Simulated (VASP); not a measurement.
# Ag (I4/mmm) in VASP: notebook

Ag is run at these levels: r2SCAN; tasks: single point.

Everything below comes from runs of VASP 6.6.1. Logs are shortened: lines on timing, memory, paths and dates and some standing lists are left out, and cuts for length are marked.

### 1 The cell of the first run

It takes space group I4/mmm (No. 139, tetragonal). Conventional cell: a = 2.817 Å, b = 2.817 Å, c = 4.086 Å, α = 90.00°, β = 90.00°, γ = 90.00°. Ag (site symmetry 4/mmm) has 12 Ag at 2.82 to 2.85 Å within 3.7 Å.

### 2 Single point, r2SCAN (strain -0.025 along x and y, +0.000 along z)

File POSCAR:

```
Ag
1.0
    0.0000000000      1.9920225000      2.0431000000
    1.9920225000      0.0000000000      2.0431000000
    1.9920225000      1.9920225000      0.0000000000
Ag
1
Direct
    0.0000000000      0.0000000000      0.0000000000
```

File INCAR.step1:

```
PREC     = Accurate       # precision mode
ENCUT    = 520            # plane-wave cutoff, eV
ISMEAR   = 0              # smearing method
SIGMA    = 0.15           # smearing width, eV
LREAL    = F              # projectors in reciprocal space
LASPH    = T              # aspherical terms in the spheres
NELM     = 60             # most SCF steps
NBANDS   = 12             # bands
GGA      = PE             # functional
ALGO     = Normal         # electronic algorithm
EDIFF    = 1E-4           # SCF threshold, eV
LWAVE    = T              # write WAVECAR
LCHARG   = F              # write CHGCAR
```

File INCAR.step2:

```
PREC     = Accurate       # precision mode
ENCUT    = 520            # plane-wave cutoff, eV
EDIFF    = 1E-6           # SCF threshold, eV
ISMEAR   = 0              # smearing method
SIGMA    = 0.15           # smearing width, eV
LREAL    = F              # projectors in reciprocal space
LASPH    = T              # aspherical terms in the spheres
NELM     = 60             # most SCF steps
ALGO     = Normal         # electronic algorithm
ISIF     = 2              # what is computed and relaxed
LWAVE    = F              # write WAVECAR
LCHARG   = T              # write CHGCAR
METAGGA  = R2SCAN         # meta-GGA
LMIXTAU  = T            
LELF     = T              # ELF
LVHAR    = T            
NBANDS   = 12             # bands
ISTART   = 1
```

File KPOINTS:

```
regular mesh
0
Gamma
  20 20 20
```

Potentials or basis: VASP PAW PBE potentials, release 64 (Ag).

On the command line:

```sh
$ cat potpaw_PBE.64/Ag/POTCAR > POTCAR
$ cp INCAR.step1 INCAR
$ mpirun -np 1 vasp_std > vasp.out
$ cp INCAR.step2 INCAR
$ mpirun -np 1 vasp_std > vasp.out
```

OUTCAR:

```text
PREC = Accurate
   ENCUT = 520
   EDIFF = 1E-6
   ISMEAR = 0
   LREAL = F
   LASPH = T
   NELM = 60
   ISIF = 2
   METAGGA = R2SCAN
   ISTART = 1

 ion  position               nearest neighbor table
   1  0.000  0.000  0.000-

  LATTYP: Found a body centered tetragonal cell.
 ALAT       =     2.8171452361
 C/A-ratio  =     1.4504754486

  Lattice vectors:

 A1 = (  -1.9920225000,   0.0000000000,   2.0431000000)
 A2 = (   1.9920225000,   0.0000000000,   2.0431000000)
 A3 = (   0.0000000000,   1.9920225000,  -2.0431000000)

Analysis of symmetry for initial positions (statically):
=====================================================================
 Subroutine PRICEL returns:
 Original cell was already a primitive cell.

 Routine SETGRP: Setting up the symmetry group for a
 body centered tetragonal supercell.

 Subroutine GETGRP returns: Found 16 space group operations
 (whereof 16 operations were pure point group operations)
 out of a pool of 16 trial point group operations.

The static configuration has the point symmetry D_4h.

Analysis of symmetry for dynamics (positions and initial velocities):
=====================================================================
 Subroutine PRICEL returns:
 Original cell was already a primitive cell.

 Routine SETGRP: Setting up the symmetry group for a
 body centered tetragonal supercell.

 Subroutine GETGRP returns: Found 16 space group operations
 (whereof 16 operations were pure point group operations)
 out of a pool of 16 trial point group operations.

The dynamic configuration has the point symmetry D_4h.

 Subroutine INISYM returns: Found 16 space group operations
 (whereof 16 operations are pure point group operations),
 and found     1 'primitive' translations

----------------------------------------------------------------------------------------

                                     Primitive cell

  volume of cell :      16.2147

  direct lattice vectors                    reciprocal lattice vectors
     0.000000000  1.992022500  2.043100000    -0.251001181  0.251001181  0.244726151
     1.992022500  0.000000000  2.043100000     0.251001181 -0.251001181  0.244726151
     1.992022500  1.992022500  0.000000000     0.251001181  0.251001181 -0.244726151

  length of vectors
     2.853491064  2.853491064  2.817145236     0.431154352  0.431154352  0.431154352

  position of ions in fractional coordinates (direct lattice)
[... 77 lines left out ...]
   EDIFF  = 0.1E-05   stopping-criterion for ELM
   LREAL  =      F    real-space projection
   EDIFFG = 0.1E-04   stopping-criterion for IOM
   NSW    =      0    number of steps for IOM
   IBRION =     -1    ionic relax: 0-MD 1-quasi-New 2-CG
   NFREE  =      0    steps in history (QN), initial steepest desc. (CG)
   ISIF   =      2    stress and relaxation
   ISYM   =      2    0-nonsym 1-usesym 2-fastsym
   POTIM  = 0.5000    time-step for ionic-motion
   TEBEG  =    0.0;   TEEND  =   0.0 temperature during run
   PSTRESS=    0.0 pullay stress
   NELECT =      11.0000    total number of electrons
   NUPDOWN=      -1.0000    fix difference up-down
   EMIN   =  10.00;   EMAX   =-10.00  energy-range for DOS
   EFERMI =   0.00;   METHOD = LEGACY
   ISMEAR =     0;   SIGMA  =   0.15  broadening in eV -4-tet -1-fermi 0-gaus
   EFERMI_NEDOS =   21; number of points for ismear=-14 and -15
   IALGO  =     38    algorithm
   IMIX   =      4    mixing-type and parameters
     AMIX     =   0.40;   BMIX     =  1.00
     AMIX_MAG =   1.60;   BMIX_MAG =  1.00
  volume/ion in A,a.u.               =      16.21       109.42
  Fermi-wavevector in a.u.,A,eV,Ry     =   1.438477  2.718328 28.153407  2.069217
  Thomas-Fermi vector in A             =   2.557440
   LORBIT       =      0    0 simple, 1 ext, 2 COOP (PROOUT), +10 PAW based schemes
   METAGGA = R2SCAN    functional components
   LHFCALC =     F    Hartree Fock is set to
   AEXX    =    0.0000 exact exchange contribution
   IVDW    =     0    specifies the selected vdW correction
   LEPSILON=     F    determine dielectric tensor
   LRPA    =     F    only Hartree local field effects (RPA)
 non-spin polarized calculation
 Gauss-broadening in eV      SIGMA  =   0.15
  energy-cutoff  :      520.00
  volume of cell :       16.21
 maximum number of plane-waves:       452
 NGX is ok and might be reduce to    24

 number of electron      11.0000003 magnetization

 Free energy of the ion-electron system (eV)
  ---------------------------------------------------
  ext. energy  EPLUGINS =         0.00000000
  ---------------------------------------------------
  free energy    TOTEN  =       -21.33380042 eV

  energy without entropy =      -21.33163688  energy(sigma->0) =      -21.33271865

 E-fermi :   9.1684     XC(G=0): -13.3233

 val. band max:        9.1628796225   @ k =  -0.0500   0.4000   0.3500
 cond. band min:       9.1999217844   @ k =   0.5000   0.1000   0.0000
 fundamental gap:      0.0370421620
 Fermi energy:         9.1684127988

 k-point     1 :       0.0000    0.0000    0.0000
  band No.  band energies     occupation
      1       0.7927      2.00000
      2       3.6965      2.00000
      3       3.8750      2.00000
      4       3.8750      2.00000
      5       4.8624      2.00000
      6       5.0485      2.00000
      7      25.9274      0.00000
      8      29.6988      0.00000
      9      30.1013      0.00000
     10      30.1013      0.00000
     11      35.0436      0.00000
     12      36.3553      0.00000
[... 331 lines left out ...]
 k-point    24 :      -0.3500    0.0500    0.0000
  band No.  band energies     occupation
      1       2.2501      2.00000
      2       3.7886      2.00000
      3       3.9914      2.00000
      4       5.3465      2.00000
      5       5.4429      2.00000
      6       6.6710      2.00000
      7      16.5026      0.00000
      8      25.3850      0.00000
      9      27.9620      0.00000
     10      30.0216      0.00000
     11      33.4748      0.00000
     12      33.6340      0.00000

 [... further k-points ...]
[... 5 lines left out ...]
  --------------------------------------------------------------------------------------
  -------------------------------------------------------------------------------------
  Total        0.8780763      0.8780763      0.7451481      0.0000000     -0.0000000      0.0000000
  in kB       86.7630346     86.7630346     73.6283564      0.0000000     -0.0000000      0.0000000
  external PRESSURE =      82.3848085 kB  Pullay stress =       0.0000000 kB

 VOLUME and BASIS-vectors are now :
 -----------------------------------------------------------------------------
  energy-cutoff  :      520.00
  volume of cell :       16.21
      direct lattice vectors                 reciprocal lattice vectors
     0.000000000  1.992022500  2.043100000    -0.251001181  0.251001181  0.244726151
     1.992022500  0.000000000  2.043100000     0.251001181 -0.251001181  0.244726151
     1.992022500  1.992022500  0.000000000     0.251001181  0.251001181 -0.244726151

 POSITION                                       TOTAL-FORCE (eV/Angst)
 -----------------------------------------------------------------------------------
      0.00000      0.00000      0.00000         0.000000      0.000000     -0.000000
 -----------------------------------------------------------------------------------
    total drift:                               -0.000000      0.000000     -0.000000

  FREE ENERGIE OF THE ION-ELECTRON SYSTEM (eV)
  ---------------------------------------------------
  free  energy   TOTEN  =       -21.3338004211 eV

  energy  without entropy=      -21.3316368770  energy(sigma->0) =      -21.33271865
```

OUTCAR.step1:

```text
PREC = Accurate
   ENCUT = 520
   ISMEAR = 0
   LREAL = F
   LASPH = T
[... 577 lines left out ...]

 POSITION                                       TOTAL-FORCE (eV/Angst)
 -----------------------------------------------------------------------------------
      0.00000      0.00000      0.00000         0.000000      0.000000      0.000000
 -----------------------------------------------------------------------------------
    total drift:                               -0.000000      0.000000     -0.000000

  FREE ENERGIE OF THE ION-ELECTRON SYSTEM (eV)
  ---------------------------------------------------
  free  energy   TOTEN  =        -2.6686530700 eV

  energy  without entropy=       -2.6662663337  energy(sigma->0) =       -2.66745970
```

OSZICAR.step1:

```text
N       E                     dE             d eps       ncg     rms          rms(c)
DAV:   1     0.527101449345E+02    0.52710E+02   -0.55330E+03 15532   0.835E+02
DAV:   2    -0.211234024674E+01   -0.54822E+02   -0.51969E+02 18076   0.197E+02
DAV:   3    -0.293575337187E+01   -0.82341E+00   -0.82286E+00 17952   0.254E+01
DAV:   4    -0.293821457919E+01   -0.24612E-02   -0.24611E-02 17964   0.146E+00
DAV:   5    -0.293823282336E+01   -0.18244E-04   -0.18246E-04 17664   0.112E-01    0.602E+00
DAV:   6    -0.268292557497E+01    0.25531E+00   -0.94255E-01 17100   0.882E+00    0.379E+00
DAV:   7    -0.267210222818E+01    0.10823E-01   -0.14147E-02 17856   0.111E+00    0.207E+00
DAV:   8    -0.266864760705E+01    0.34546E-02   -0.70403E-04 17620   0.191E-01    0.107E-01
DAV:   9    -0.266865307000E+01   -0.54630E-05   -0.81001E-06 10064   0.237E-02
   1 F= -.26686531E+01 E0= -.26674597E+01  d E =-.238674E-02
```

It took 2.1 min on 1 thread of Intel Xeon 6975P-C (Granite Rapids), shared host; peak memory 0.24 GiB.

Results:

```
Free energy            : -21.3338 eV
Pressure               : 8.2 GPa
Band gap on the k mesh : zero (an odd number of electrons rules out a gap without spin polarisation)
```

Levels at points of the mesh, in eV from the Fermi level:
```csv
k point,band 2,band 3,band 4,band 5,band 6,band 7,band 8,band 9,band 10,band 11
"(0.00, 0.00, 0.00)",-5.47,-5.29,-5.29,-4.31,-4.12,16.76,20.53,20.93,20.93,25.88
"(0.50, 0.00, 0.00)",-5.47,-5.30,-3.36,-3.28,-0.50,3.99,15.95,18.90,19.47,24.05
"(0.50, 0.50, 0.00)",-7.03,-3.35,-3.09,-3.09,1.35,6.93,11.72,11.72,18.60,18.86
"(0.50, 0.00, 0.50)",-7.02,-3.37,-3.15,-3.01,1.82,7.60,11.22,11.27,18.15,18.40
```

Caveat: the cell differs from its parent crystal (strain -0.025 along x and y, +0.000 along z); the cell stands under pressure; the PAW data sets were made with another functional, which shifts forces and pressure a little.

### 3 Single point, r2SCAN (strain -0.025 along x and y, +0.025 along z)

File POSCAR:

```
Ag
1.0
    0.0000000000      1.9920225000      2.0941775000
    1.9920225000      0.0000000000      2.0941775000
    1.9920225000      1.9920225000      0.0000000000
Ag
1
Direct
    0.0000000000      0.0000000000      0.0000000000
```

File INCAR.step1:

```
  ALGO = Normal
  EDIFF = 1E-4
  ENCUT = 520
  GGA = PE
  ISMEAR = 0
  LASPH = True
  LCHARG = False
  LREAL = False
  LWAVE = True
  NBANDS = 12
  NELM = 80
  PREC = Accurate
  SIGMA = 0.15
```

File INCAR.step2:

```
  ALGO = Normal
  EDIFF = 1E-7
  ENCUT = 520
  ISIF = 2
  ISMEAR = 0
  ISTART = 1
  LASPH = True
  LCHARG = False
  LMIXTAU = True
  LREAL = False
  LWAVE = False
  METAGGA = R2SCAN
  NBANDS = 12
  NELM = 80
  PREC = Accurate
  SIGMA = 0.15
```

File KPOINTS:

```
k-points
0
Gamma
  20 20 20
```

Potentials or basis: VASP PAW PBE potentials, release 64 (Ag).

On the command line:

```sh
$ cat potpaw_PBE.64/Ag/POTCAR > POTCAR
$ cp INCAR.step1 INCAR
$ mpirun -np 1 vasp_std > vasp.out
$ cp INCAR.step2 INCAR
$ mpirun -np 1 vasp_std > vasp.out
```

Run time: 2.3 min. Hardware: 1 thread of Intel Xeon 6975P-C (Granite Rapids), shared host; peak memory 0.25 GiB.

It converged, with:

| Item | Value |
| --- | --- |
| Free energy | -21.3471 eV |
| Pressure | 4.8 GPa |
| Band gap on the k mesh | zero (an odd number of electrons rules out a gap without spin polarisation) |

Stress tensor (GPa, compression positive):
```
5.69 0.00 0.00
0.00 5.69 0.00
0.00 0.00 3.14
```

Levels at points of the mesh, in eV from the Fermi level:
| k point | band 4 | band 5 | band 6 | band 7 | band 8 | band 9 |
| --- | --- | --- | --- | --- | --- | --- |
| (0.00, 0.00, 0.00) | -5.14 | -4.36 | -4.00 | 16.73 | 20.10 | 20.83 |
| (0.50, 0.00, 0.00) | -3.39 | -3.25 | -0.43 | 3.85 | 15.74 | 18.49 |
| (0.50, 0.50, 0.00) | -3.11 | -3.11 | 1.09 | 6.31 | 11.89 | 11.89 |
| (0.50, 0.00, 0.50) | -3.22 | -2.95 | 1.99 | 7.60 | 10.93 | 11.01 |

Caveat: the cell differs from its parent crystal (strain -0.025 along x and y, +0.025 along z); the cell stands under pressure; the PAW data sets were made with another functional, which shifts forces and pressure a little.

### 4 Single point, r2SCAN (strain +0.000 along x and y, -0.025 along z)

File POSCAR:

```
Ag
1.0
    0.0000000000      2.0431000000      1.9920225000
    2.0431000000      0.0000000000      1.9920225000
    2.0431000000      2.0431000000      0.0000000000
Ag
1
Direct
    0.0000000000      0.0000000000      0.0000000000
```

File INCAR.step1:

```
SYSTEM = Ag
ALGO = Normal
EDIFF = 1E-4
ENCUT = 520
GGA = PE
ISMEAR = 0
LASPH = .True.
LCHARG = .False.
LREAL = .False.
LWAVE = .True.
NBANDS = 12
NELM = 80
PREC = Accurate
SIGMA = 0.15
```

File INCAR.step2:

```
SYSTEM = Ag
ALGO = Normal
EDIFF = 1E-6
ENCUT = 520
ISIF = 2
ISMEAR = 0
ISTART = 1
LASPH = .True.
LCHARG = .True.
LELF = .True.
LMIXTAU = .True.
LREAL = .False.
LVHAR = .True.
LWAVE = .False.
METAGGA = R2SCAN
NBANDS = 12
NELM = 80
PREC = Accurate
SIGMA = 0.15
```

File KPOINTS:

```
k-points
0
Gamma
  20 20 20
  0 0 0
```

On the command line:

```sh
$ cat potpaw_PBE.64/Ag/POTCAR > POTCAR
$ cp INCAR.step1 INCAR
$ mpirun -np 1 vasp_std > vasp.out
$ cp INCAR.step2 INCAR
$ mpirun -np 1 vasp_std > vasp.out
```

Run time: 2.1 min. Hardware: 1 thread of Intel Xeon 6975P-C (Granite Rapids), shared host; peak memory 0.24 GiB.

The run converged. Its results:

- Free energy: -21.3508 eV
- Pressure: 4.7 GPa
- Band gap on the k mesh: zero (an odd number of electrons rules out a gap without spin polarisation)

Stress tensor (GPa, compression positive):
```
4.36 0.00 0.00
0.00 4.36 0.00
0.00 0.00 5.33
```

Levels at points of the mesh, in eV from the Fermi level:
| k point | band 2 | band 3 | band 4 | band 5 | band 6 | band 7 | band 8 | band 9 | band 10 | band 11 |
| --- | --- | --- | --- | --- | --- | --- | --- | --- | --- | --- |
| (0.00, 0.00, 0.00) | -5.30 | -5.30 | -5.14 | -4.25 | -4.07 | 16.71 | 20.46 | 20.46 | 20.84 | 25.60 |
| (0.50, 0.00, 0.00) | -5.36 | -5.20 | -3.34 | -3.27 | -0.42 | 3.84 | 15.90 | 18.57 | 19.24 | 23.70 |
| (0.50, 0.50, 0.00) | -6.85 | -3.35 | -3.07 | -3.07 | 2.00 | 7.61 | 10.95 | 10.95 | 17.68 | 17.88 |
| (0.50, 0.00, 0.50) | -6.85 | -3.35 | -3.15 | -3.02 | 1.54 | 6.95 | 11.40 | 11.45 | 18.13 | 18.36 |

Caveat: the cell differs from its parent crystal (strain +0.000 along x and y, -0.025 along z); the cell stands under pressure; the PAW data sets were made with another functional, which shifts forces and pressure a little.

### 5 Single point, r2SCAN (strain -0.025 along x and y, +0.050 along z)

File POSCAR:

```
Ag
1.0
    0.0000000000      1.9920225000      2.1452550000
    1.9920225000      0.0000000000      2.1452550000
    1.9920225000      1.9920225000      0.0000000000
Ag
1
Direct
    0.0000000000      0.0000000000      0.0000000000
```

INCAR.step1 is that of step 4.

File INCAR.step2:

```
SYSTEM = Ag
ALGO = Normal
EDIFF = 1E-7
ENCUT = 520
ISIF = 2
ISMEAR = 0
ISTART = 1
LASPH = .True.
LCHARG = .False.
LMIXTAU = .True.
LREAL = .False.
LWAVE = .False.
METAGGA = R2SCAN
NBANDS = 12
NELM = 80
PREC = Accurate
SIGMA = 0.15
```

KPOINTS is that of step 4.

On the command line:

```sh
$ cat potpaw_PBE.64/Ag/POTCAR > POTCAR
$ cp INCAR.step1 INCAR
$ mpirun -np 1 vasp_std > vasp.out
$ cp INCAR.step2 INCAR
$ mpirun -np 1 vasp_std > vasp.out
```

Run time: 2.3 min. Hardware: 1 thread of Intel Xeon 6975P-C (Granite Rapids), shared host; peak memory 0.24 GiB.

The run converged. Its results:

- Free energy: -21.3505 eV
- Pressure: 2.0 GPa
- Band gap on the k mesh: zero (an odd number of electrons rules out a gap without spin polarisation)

Stress tensor (GPa, compression positive):
```
 3.24  0.00  0.00
 0.00  3.24  0.00
 0.00  0.00 -0.49
```

Levels at points of the mesh, in eV from the Fermi level:
```tsv
k point	band 3	band 4	band 5	band 6	band 7	band 8	band 9	band 10
(0.00, 0.00, 0.00)	-5.00	-5.00	-4.41	-3.89	16.71	19.70	20.70	20.70
(0.50, 0.00, 0.00)	-4.99	-3.41	-3.22	-0.36	3.71	15.42	18.23	19.54
(0.50, 0.50, 0.00)	-3.33	-3.13	-3.13	0.87	5.73	12.05	12.05	18.55
(0.50, 0.00, 0.50)	-3.38	-3.29	-2.89	2.15	7.60	10.67	10.75	17.27
```

Caveat: the cell differs from its parent crystal (strain -0.025 along x and y, +0.050 along z); the PAW data sets were made with another functional, which shifts forces and pressure a little.

### 6 The runs side by side

```csv
cell,gap on the mesh (eV),pressure (GPa)
"a = 2.853, b = 2.853, c = 2.817 Å, angles 60.4, 60.4, 59.2°, 1 atom",none,8.2
"a = 2.890, b = 2.890, c = 2.817 Å, angles 60.8, 60.8, 58.3°, 1 atom",none,4.8
"a = 2.853, b = 2.853, c = 2.889 Å, angles 59.6, 59.6, 60.8°, 1 atom",none,4.7
"a = 2.928, b = 2.928, c = 2.817 Å, angles 61.2, 61.2, 57.5°, 1 atom",none,2.0
```

Alike in all rows: task single point; level r2SCAN; potentials or basis VASP PAW PBE potentials, release 64 (Ag); no spin polarisation; k mesh 20 × 20 × 20; cutoff (eV) 520; smearing gaussian 0.15 eV.

Caveats: the PAW data sets were made with another functional, which shifts forces and pressure a little; the cell stands under pressure (at least some runs).

Absolute energies hang on the potentials; compare differences alone.

The gap in the log of VASP goes by the Fermi energy; the results here count the filled bands.